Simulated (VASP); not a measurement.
Wanted: the native input for a VASP 6.6.1 run.

| Property | Result |
| --- | --- |
| Task | single point |
| Functional | PBE |
| Potentials or basis | VASP PAW PBE potentials, release 64 (B, N) |
| Cutoff | 520 eV |
| k mesh | 12 × 12 × 1 |
| Occupations | gaussian, width 0.02 eV |
| Spin | no spin polarisation |
| Dipole correction | yes |
| Further INCAR settings | ALGO = Normal; EDIFF = 1e-06; NBANDS = 11; NELMDL = -8 |

The structure of BN lies in POSCAR:

```
BN
1.0
    2.4690000000      0.0000000000      0.0000000000
   -1.2345000000      2.1382167219      0.0000000000
    0.0000000000      0.0000000000     28.0000000000
B N
1 1
Direct
    0.3333333333      0.6666666667      0.5076607143
    0.6666666667      0.3333333333      0.4923392857
```

These files were run (other wordings do the same):

INCAR

```
PREC = Accurate
ENCUT = 520
EDIFF = 1E-6
ISMEAR = 0
SIGMA = 0.02
LREAL = F
LASPH = T
NELM = 120
ALGO = Normal
ISIF = 2
LWAVE = F
LCHARG = F
LDIPOL = T
IDIPOL = 3
DIPOL = 0.5 0.5 0.500
GGA = PE
NBANDS = 11
GGA_COMPAT = F
NELMDL = -8
```

KPOINTS

```
Automatic mesh
0
Gamma
  12 12 1
```

Potentials or basis: VASP PAW PBE potentials, release 64 (B, N).

Launch:

```sh
$ cat potpaw_PBE.64/B/POTCAR potpaw_PBE.64/N/POTCAR > POTCAR
$ mpirun -np 1 vasp_std > vasp.out
```

It gave:

```
Largest force          : 6.190 eV/Å
Band gap on the k mesh : 2.78 eV
```

It took 90 s on 1 thread of Intel Xeon 8259CL, on a shared host, peak memory 0.24 GiB.
